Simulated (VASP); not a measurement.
Write the native input for VASP 6.6.1 that does the following.

* Task: single point
* Functional: PBEsol
* Potentials or basis: VASP PAW PBE potentials, release 64 (B, As)
* Cutoff: 520 eV
* k mesh: 1 × 1 × 6
* Occupations: gaussian, width 0.05 eV
* Spin: no spin polarisation
* Dipole correction: no
* Further INCAR settings: ALGO = Normal; EDIFF = 1e-07; NBANDS = 36

The structure of BAs lies in POSCAR:

```
BAs
1.0
   17.4000000000      0.0000000000      0.0000000000
    0.0000000000      9.3000000000      0.0000000000
    0.0000000000      0.0000000000      5.6223452358
B As
6 6
Direct
    0.7118355162      0.5000000000      0.4113972180
    0.5438431897      0.5000000000      0.3095761539
    0.6569014549      0.5000000000      0.7947411750
    0.3430985451      0.5000000000      0.2947411750
    0.4561568103      0.5000000000      0.8095761539
    0.2881644838      0.5000000000      0.9113972180
    0.6419092653      0.5000000000      0.1450581254
    0.7679162668      0.5000000000      0.6897836572
    0.4456905959      0.5000000000      0.1494436706
    0.5543094041      0.5000000000      0.6494436706
    0.2320837332      0.5000000000      0.1897836572
    0.3580907347      0.5000000000      0.6450581254
```

These files were run (other wordings do the same):

INCAR

```
ALGO = Normal ; EDIFF = 1E-7
ENCUT = 520 ; GGA = PS
ISIF = 2 ; ISMEAR = 0
LASPH = True ; LCHARG = True
LELF = True ; LREAL = False
LVHAR = True ; LWAVE = False
NBANDS = 36 ; NELM = 80
PREC = Accurate ; SIGMA = 0.05
```

KPOINTS

```
k-points
0
Gamma
  1 1 6
```

Potentials or basis: VASP PAW PBE potentials, release 64 (B, As).

Run with:

```sh
$ cat potpaw_PBE.64/B/POTCAR potpaw_PBE.64/As/POTCAR > POTCAR
$ mpirun -np 1 vasp_std > vasp.out
```

It gave:

```yaml
Largest_force: 0.205 eV/Å
Band_gap_on_the_k_mesh: 0.86 eV (least direct gap 1.06 eV)
```

Caveat: the PAW data sets were made with another functional, which shifts forces and pressure a little.

Wall time 2.9 min on 1 thread of Intel(R) Xeon(R) 6975P-C (Granite Rapids), on a shared host, peak memory 0.8 GiB.
